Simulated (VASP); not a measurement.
Input of a VASP 6.6.1 run:

INCAR

```
SYSTEM = EuO
PREC = Accurate
ENCUT = 520
EDIFF = 1E-8
ISMEAR = -1
SIGMA = 0.05
LREAL = .FALSE.
LASPH = .TRUE.
NELM = 200
ALGO = Normal
ISIF = 2
LWAVE = .FALSE.
LCHARG = .FALSE.
ISPIN = 2
MAGMOM = 7 0
LORBIT = 11
LMAXMIX = 6
GGA = PE
LEFG = .TRUE.
NBANDS = 22
GGA_COMPAT = .FALSE.
```

The input KPOINTS:

```
regular mesh
0
G
  14 14 14
  0 0 0
```

Contents of POSCAR:

```
EuO
1.0
    0.0000000000      2.5512959924      2.5512959924
    2.5512959924      0.0000000000      2.5512959924
    2.5512959924      2.5512959924      0.0000000000
Eu O
1 1
Direct
    0.0000000000      0.0000000000      0.0000000000
    0.5000000000      0.5000000000      0.5000000000
```

Potentials or basis: VASP PAW PBE potentials, release 64 (Eu, O).

Command:

```console
$ cat potpaw_PBE.64/Eu/POTCAR potpaw_PBE.64/O/POTCAR > POTCAR
$ mpirun -np 1 vasp_std > vasp.out
```

**Question.** Predict the pressure.

**Answer.** -2.5 GPa.

**Question.** Estimate the net moment.

**Answer.** 6.95 μB per cell.

Caveat: a cell with one magnetic atom can't hold antiferromagnetic order, which such compounds often take. The state reached can hang on the start; a lower one may exist.

Timing: a run of the VASP calculation behind this (2 atoms in its input) needed 6.5 min of wall time on one MPI rank of Intel Xeon Platinum 8259CL (Skylake/Cascade Lake). The host was shared with other jobs, which can slow a run.
